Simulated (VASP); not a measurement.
# Zr3MoSeS (an interface model) in VASP: single point with PBEsol+D3(BJ)

Aim: the single point of Zr3MoSeS (an interface model) with PBEsol+D3(BJ).

All numbers are computed with VASP 6.6.1; they aren't measurements. Logs are shortened: lines on timing, memory, paths and dates and some standing lists are left out, and cuts for length are marked.

**1. The cell of the first run**

The cell holds layers of an interface, 6 atoms: a = 3.176 Å, b = 3.176 Å, c = 25.130 Å, α = 90.00°, β = 90.00°, γ = 120.00°.

**2. Single point, PBEsol+D3(BJ)**

The input, INCAR:

```
SYSTEM = Zr3MoSeS
  PREC = Accurate
  ENCUT = 400
  EDIFF = 1E-6
  ISMEAR = 1
  SIGMA = 0.1
  LREAL = .FALSE.
  LASPH = .TRUE.
  NELM = 120
  ALGO = Normal
  ISIF = 2
  LWAVE = .FALSE.
  LCHARG = .FALSE.
  LDIPOL = .TRUE.
  IDIPOL = 3
  DIPOL = 0.5 0.5 0.510
  GGA = PS
  IVDW = 12
  NBANDS = 40
  GGA_COMPAT = .FALSE.
  NELMDL = -8
```

The input, KPOINTS:

```
Automatic mesh
0
G
  8 8 1
  0 0 0
```

The input, POSCAR:

```
Zr3MoSeS
1.0
    3.1756117383      0.0000000000      0.0000000000
   -1.5878058692      2.7501604379      0.0000000000
    0.0000000000      0.0000000000     25.1298154914
Zr S Mo Se
3 1 1 1
Direct
    0.3333333333      0.6666666667      0.2785535772
    0.6666666667      0.3333333333      0.3746647114
    0.3333333333      0.6666666667      0.4758910362
    0.3333333333      0.6666666667      0.5794389767
    1.0000000000      0.0000000000      0.6418264624
    0.3333333333      0.6666666667      0.7095290485
```

Potentials or basis: VASP PAW PBE potentials, release 64 (Zr_sv, S, Mo_sv, Se).

Started as:

```bash
cat potpaw_PBE.64/Zr_sv/POTCAR potpaw_PBE.64/S/POTCAR potpaw_PBE.64/Mo_sv/POTCAR potpaw_PBE.64/Se/POTCAR > POTCAR
mpirun -np 1 vasp_std > vasp.out
```

OUTCAR:

```text
SYSTEM = Zr3MoSeS
   PREC = Accurate
   ENCUT = 400
   EDIFF = 1E-6
   ISMEAR = 1
   LREAL = .FALSE.
   LASPH = .TRUE.
   NELM = 120
   ISIF = 2
   GGA = PS
   IVDW = 12
   NELMDL = -8
 IVDW          = 12

 ion  position               nearest neighbor table
   1  0.333  0.667  0.279-   2 3.03   2 3.03   2 3.03
   2  0.667  0.333  0.375-   1 3.03   1 3.03   1 3.03   3 3.14   3 3.14   3 3.14
   3  0.333  0.667  0.476-   4 2.60   2 3.14   2 3.14   2 3.14
   4  0.333  0.667  0.579-   5 2.41   5 2.41   5 2.41   3 2.60
   5  0.000  0.000  0.642-   4 2.41   4 2.41   4 2.41   6 2.50   6 2.50   6 2.50
   6  0.333  0.667  0.710-   5 2.50   5 2.50   5 2.50

  LATTYP: Found a hexagonal cell.
 ALAT       =     3.1756117383
 C/A-ratio  =     7.9133778189

  Lattice vectors:

 A1 = (   3.1756117383,   0.0000000000,   0.0000000000)
 A2 = (  -1.5878058692,   2.7501604379,   0.0000000000)
 A3 = (   0.0000000000,   0.0000000000,  25.1298154914)

Analysis of symmetry for initial positions (statically):
=====================================================================
 Subroutine PRICEL returns:
 Original cell was already a primitive cell.

 Routine SETGRP: Setting up the symmetry group for a
 hexagonal supercell.

 Subroutine GETGRP returns: Found  6 space group operations
 (whereof  6 operations were pure point group operations)
 out of a pool of 24 trial point group operations.

The static configuration has the point symmetry C_3v.

Analysis of symmetry for dynamics (positions and initial velocities):
=====================================================================
 Subroutine PRICEL returns:
 Original cell was already a primitive cell.

 Routine SETGRP: Setting up the symmetry group for a
 hexagonal supercell.

 Subroutine GETGRP returns: Found  6 space group operations
 (whereof  6 operations were pure point group operations)
 out of a pool of 24 trial point group operations.

The dynamic configuration has the point symmetry C_3v.

 Subroutine INISYM returns: Found  6 space group operations
 (whereof  6 operations are pure point group operations),
 and found     1 'primitive' translations

----------------------------------------------------------------------------------------

                                     Primitive cell

  volume of cell :     219.4698

  direct lattice vectors                    reciprocal lattice vectors
     3.175611738  0.000000000  0.000000000     0.314899957  0.181807575  0.000000000
    -1.587805869  2.750160438  0.000000000     0.000000000  0.363615150  0.000000000
     0.000000000  0.000000000 25.129815491     0.000000000  0.000000000  0.039793368

  length of vectors
     3.175611738  3.175611738 25.129815491     0.363615150  0.363615150  0.039793368

  position of ions in fractional coordinates (direct lattice)
     0.333333333  0.666666667  0.278553577
     0.666666667  0.333333333  0.374664711
     0.333333333  0.666666667  0.475891036
     0.333333333  0.666666667  0.579438977
     0.000000000  0.000000000  0.641826462
     0.333333333  0.666666667  0.709529049

  ion indices of the primitive-cell ions
   primitive index   ion index
                 1           1
                 2           2
                 3           3
                 4           4
                 5           5
                 6           6

----------------------------------------------------------------------------------------

 KPOINTS: Automatic mesh

Automatic generation of k-mesh.
 Grid dimensions read from file:
 generate k-points for:    8    8    1

 Generating k-lattice:

  Cartesian coordinates                     Fractional coordinates (reciprocal lattice)
     0.039362495  0.022725947  0.000000000     0.125000000  0.000000000  0.000000000
     0.000000000  0.045451894  0.000000000     0.000000000  0.125000000  0.000000000
     0.000000000  0.000000000  0.039793368     0.000000000  0.000000000  1.000000000

  Length of vectors
     0.045451894  0.045451894  0.039793368

  Shift w.r.t. Gamma in fractional coordinates (k-lattice)
     0.000000000  0.000000000  0.000000000

 Subroutine IBZKPT returns following result:
 ===========================================

 Found     10 irreducible k-points:

 Following reciprocal coordinates:
            Coordinates               Weight
  0.000000  0.000000  0.000000      1.000000
  0.125000  0.000000  0.000000      6.000000
  0.250000  0.000000  0.000000      6.000000
  0.375000  0.000000  0.000000      6.000000
  0.500000  0.000000  0.000000      3.000000
  0.125000  0.125000  0.000000      6.000000
  0.250000  0.125000  0.000000     12.000000
  0.375000  0.125000  0.000000     12.000000
  0.250000  0.250000  0.000000      6.000000
  0.375000  0.250000  0.000000      6.000000
   k-points           NKPTS =     10   k-points in BZ     NKDIM =     10   number of bands    NBANDS=     40
   number of dos      NEDOS =    301   number of ions     NIONS =      6
   total plane-waves  NPLWV =  96768
   dimension x,y,z NGX =    24 NGY =   24 NGZ =  168
   dimension x,y,z NGXF=    48 NGYF=   48 NGZF=  336
   ions per type =               3   1   1   1
   NGX,Y,Z   is equivalent  to a cutoff of  12.56, 12.56, 11.11 a.u.
   NGXF,Y,Z  is equivalent  to a cutoff of  25.13, 25.13, 22.23 a.u.
 SYSTEM =  Zr3MoSeS
   PREC   = accura    normal or accurate (medium, high low for compatibility)
   ISTART =      0    job   : 0-new  1-cont  2-samecut
   ICHARG =      2    charge: 1-file 2-atom 10-const
   ISPIN  =      1    spin polarized calculation?
   LNONCOLLINEAR =      F non collinear calculations
   LSORBIT =      F    spin-orbit coupling
   LASPH  =      T    aspherical Exc in radial PAW
   ENCUT  =  400.0 eV  29.40 Ry    5.42 a.u.   5.18  5.18 40.98*2*pi/ulx,y,z
   NELM   =    120;   NELMIN=  2; NELMDL= -8     # of ELM steps
   EDIFF  = 0.1E-05   stopping-criterion for ELM
   LREAL  =      F    real-space projection
   EDIFFG = 0.1E-04   stopping-criterion for IOM
   NSW    =      0    number of steps for IOM
   IBRION =     -1    ionic relax: 0-MD 1-quasi-New 2-CG
   NFREE  =      0    steps in history (QN), initial steepest desc. (CG)
   ISIF   =      2    stress and relaxation
   ISYM   =      2    0-nonsym 1-usesym 2-fastsym
   POTIM  = 0.5000    time-step for ionic-motion
   TEBEG  =    0.0;   TEEND  =   0.0 temperature during run
   PSTRESS=    0.0 pullay stress
   NELECT =      62.0000    total number of electrons
   NUPDOWN=      -1.0000    fix difference up-down
   EMIN   =  10.00;   EMAX   =-10.00  energy-range for DOS
   EFERMI =   0.00;   METHOD = LEGACY
   ISMEAR =     1;   SIGMA  =   0.10  broadening in eV -4-tet -1-fermi 0-gaus
   EFERMI_NEDOS =   21; number of points for ismear=-14 and -15
   IALGO  =     38    algorithm
   IMIX   =      4    mixing-type and parameters
     AMIX     =   0.40;   BMIX     =  1.00
     AMIX_MAG =   1.60;   BMIX_MAG =  1.00
  volume/ion in A,a.u.               =      36.58       246.84
  Fermi-wavevector in a.u.,A,eV,Ry     =   1.074188  2.029922 15.699502  1.153881
  Thomas-Fermi vector in A             =   2.210009
   LORBIT       =      0    0 simple, 1 ext, 2 COOP (PROOUT), +10 PAW based schemes
   GGA     = PS    functional components
   LHFCALC =     F    Hartree Fock is set to
   AEXX    =    0.0000 exact exchange contribution
   IVDW    =    12    specifies the selected vdW correction
   LEPSILON=     F    determine dielectric tensor
   LRPA    =     F    only Hartree local field effects (RPA)
 non-spin polarized calculation
 Methfessel and Paxton  Order N= 1 SIGMA  =   0.10
  energy-cutoff  :      400.00
  volume of cell :      219.47
 maximum number of plane-waves:      4018
 NGX is ok and might be reduce to    24
   NGX = 11   NGY = 11   NGZ = 81

 dipolmoment           0.000000      0.000000      0.002627 electrons x Angstroem

 number of electron      62.0000000 magnetization

 dipolmoment           0.000000      0.000000     -0.010605 electrons x Angstroem

 Free energy of the ion-electron system (eV)
  ---------------------------------------------------
  ext. energy  EPLUGINS =         0.00000000
  ---------------------------------------------------
  free energy    TOTEN  =       -48.56195275 eV

  energy without entropy =      -48.56127909  energy(sigma->0) =      -48.56172820

 E-fermi :   2.9769     XC(G=0):  -6.8034

 val. band max:        2.9689832948   @ k =   0.3750   0.0000   0.0000
 cond. band min:       2.9996456398   @ k =   0.0000   0.0000   0.0000
 fundamental gap:      0.0306623450
 Fermi energy:         2.9768620380

 k-point     1 :       0.0000    0.0000    0.0000
  band No.  band energies     occupation
      1     -58.7941      2.00000
      2     -45.6527      2.00000
      3     -45.5547      2.00000
      4     -45.1830      2.00000
      5     -33.0242      2.00000
      6     -32.7693      2.00000
[... 32 lines left out ...]
     39       4.5171     -0.00000
     40       5.1647      0.00000

 k-point     2 :       0.1250    0.0000    0.0000
  band No.  band energies     occupation
      1     -58.7883      2.00000
      2     -45.6361      2.00000
      3     -45.5389      2.00000
      4     -45.1695      2.00000
      5     -33.0124      2.00000
      6     -32.8272      2.00000
[... 32 lines left out ...]
     39       4.5327     -0.00000
     40       4.8903     -0.00000

 k-point     3 :       0.2500    0.0000    0.0000
  band No.  band energies     occupation
      1     -58.7744      2.00000
      2     -45.5959      2.00000
      3     -45.5005      2.00000
      4     -45.1366      2.00000
      5     -32.9837      2.00000
      6     -32.9654      2.00000
[... 251 lines left out ...]
  band No.  band energies     occupation
      1     -58.7546      2.00000
      2     -45.5386      2.00000
      3     -45.4454      2.00000
      4     -45.0899      2.00000
      5     -33.0844      2.00000
      6     -32.9428      2.00000
[... 32 lines left out ...]
     39       5.1083      0.00000
     40       6.0956      0.00000

 k-point    10 :       0.3750    0.2500    0.0000
  band No.  band energies     occupation
      1     -58.7505      2.00000
      2     -45.5266      2.00000
      3     -45.4339      2.00000
      4     -45.0802      2.00000
      5     -33.0888      2.00000
      6     -32.9769      2.00000
[... 32 lines left out ...]
     39       5.3841      0.00000
     40       6.3238      0.00000

------------------------ aborting loop because EDIFF is reached ----------------------------------------

 vacuum level on the upper side and lower side of the slab       (xc-potential included)        -0.282        -0.139

 Edisp (eV)   -2.50678

 E8    (eV) :    -1.7712

  FORCE on cell =-STRESS in cart. coord.  units (eV):
  Direction    XX          YY          ZZ          XY          YZ          ZX
  --------------------------------------------------------------------------------------
  -------------------------------------------------------------------------------------
  Total      -3.11688    -3.11688    -0.04916     0.00000     0.00000    -0.00000
  in kB     -22.75391   -22.75391    -0.35891     0.00000     0.00000    -0.00000
  external pressure =      -15.29 kB  Pullay stress =        0.00 kB

 VOLUME and BASIS-vectors are now :
 -----------------------------------------------------------------------------
  energy-cutoff  :      400.00
  volume of cell :      219.47
      direct lattice vectors                 reciprocal lattice vectors
     3.175611738  0.000000000  0.000000000     0.314899957  0.181807575  0.000000000
    -1.587805869  2.750160438  0.000000000     0.000000000  0.363615150  0.000000000
     0.000000000  0.000000000 25.129815491     0.000000000  0.000000000  0.039793368

 POSITION                                       TOTAL-FORCE (eV/Angst)
 -----------------------------------------------------------------------------------
     -0.00000      1.83344      7.00000         0.000000      0.000000     -0.020266
      1.58781      0.91672      9.41526        -0.000000      0.000000      0.026423
     -0.00000      1.83344     11.95905         0.000000     -0.000000     -0.024489
     -0.00000      1.83344     14.56119         0.000000      0.000000     -0.007994
      0.00000      0.00000     16.12898        -0.000000      0.000000     -0.034964
     -0.00000      1.83344     17.83033        -0.000000      0.000000      0.061290
 -----------------------------------------------------------------------------------
    total drift:                                0.000000     -0.000000      0.000794

  FREE ENERGIE OF THE ION-ELECTRON SYSTEM (eV)
  ---------------------------------------------------
  free  energy   TOTEN  =       -51.0687293325 eV

  energy  without entropy=      -51.0680556752  energy(sigma->0) =      -51.06850478

 vacuum level on the upper side and lower side of the slab         6.984         7.123
```

Wall time 4.2 min (1 thread of Intel Xeon 8481C, shared host); peak memory 0.33 GiB.

What came out:

```
Free energy                : -51.0687 eV
Largest force              : 0.061 eV/Å
Band gap on the k mesh     : zero (bands 31 and 32 overlap by 1.13 eV)
Dispersion energy per atom : -0.418 eV
```

Forces on the atoms (eV/Å):
```
Zr   0.000  0.000 -0.020
Zr   0.000  0.000  0.026
Zr   0.000  0.000 -0.024
S    0.000  0.000 -0.008
Mo   0.000  0.000 -0.035
Se   0.000  0.000  0.061
```

Caveat: the PAW data sets were made with another functional, which shifts forces and pressure a little.

The gap in the log of VASP goes by the Fermi energy; the results here count the filled bands.